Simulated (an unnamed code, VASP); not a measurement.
# P: VASP beside the unnamed code

POSCAR

```
P
1.0
   -1.5561892397      2.3139518343      1.9333019012
    1.5561892397     -2.3139518343      1.9333019012
    1.5561892397      2.3139518343     -1.9333019012
P
2
Direct
    0.8033091100      0.0533091100      0.7500000000
    0.1966908900      0.9466908900      0.2500000000
```

Contents of INCAR.step1:

```
PREC = Accurate
ENCUT = 520
ISMEAR = 0
SIGMA = 0.15
LREAL = F
LASPH = T
NELM = 80
NBANDS = 12
GGA = PE
ALGO = Normal
EDIFF = 1E-4
LWAVE = T
LCHARG = F
```

The input INCAR.step2:

```
PREC = Accurate
ENCUT = 520
EDIFF = 1E-6
ISMEAR = 0
SIGMA = 0.15
LREAL = F
LASPH = T
NELM = 80
ALGO = Normal
ISIF = 2
LWAVE = F
LCHARG = T
METAGGA = R2SCAN
LMIXTAU = T
LELF = T
LVHAR = T
NBANDS = 12
ISTART = 1
```

File KPOINTS:

```
Automatic mesh
0
Gamma
  18 18 18
```

Input for the unnamed code:

```yaml
crystal:
  lattice:
    - [-1.5561892397, 2.3139518343, 1.9333019012]
    - [1.5561892397, -2.3139518343, 1.9333019012]
    - [1.5561892397, 2.3139518343, -1.9333019012]
  atoms:
    - { symbol: P, position: [0.80330911, 0.05330911, 0.75] }
    - { symbol: P, position: [0.19669089, 0.94669089, 0.25] }
basis:
  ecutwfc: 500
kpoints:
  mp_grid: { grid: [18, 18, 18] }
hamiltonian:
  xc: r2scan
scf:
  occupations: { method: gaussian, width: 0.15 }
output:
  forces: true
  stress: true
  eigenvalues: true
```

Change from the starting cell: strain -0.080 along x and y, +0.040 along z, atoms carried along.

Alike in both runs: task single point; functional r2SCAN; k mesh 18 × 18 × 18; occupations gaussian, width 0.15 eV; no spin polarisation.

```csv
,VASP,unnamed code
version,VASP 6.6.1,unnamed code
potentials or method,"VASP PAW PBE potentials, release 64 (P)","scalar-relativistic, plane waves, PAW"
plane-wave cutoff (eV),520,500
valence electrons in the cell,10,10
```

|  | VASP | unnamed code | unnamed code less VASP |
| --- | --- | --- | --- |
| gap on the k mesh at the Fermi level (eV) | none | none | - |
| pressure (GPa) | 19.1 | 19.9 | +0.86 |
| traceless stress, the component that is largest in VASP (GPa) | -12.43 | -12.22 | +0.215 |
| rms of the force components (eV/Å) | 0.353 | 0.425 | +0.0712 |

VASP's potentials were made for PBE, not for r2SCAN. Atom by atom the forces differ by 0.071 eV/Å (rms over components). A gap of «none» marks a metal or a gap that the smearing closes. With one functional, cell and mesh, what is left measures potentials, basis and numerics.

Run times:

|  | VASP | unnamed code |
| --- | --- | --- |
| wall time | not given | 32 s |
| run on | 1 core | 1 thread |
| processor | virtual AMD Turin | AMD EPYC (Zen 3) |
| launch command | `mpirun -np 1 vasp_std > vasp.out` | `dft run input.yaml --threads 1 --pin off --max-ram 2560MiB --backend cpu --events-out ev --progress --plain --runs-dir out` |

Each time is that of a single run on a host shared with other jobs, which can slow it. A run may also have computed things that aren't shown. The unnamed code was a development build.
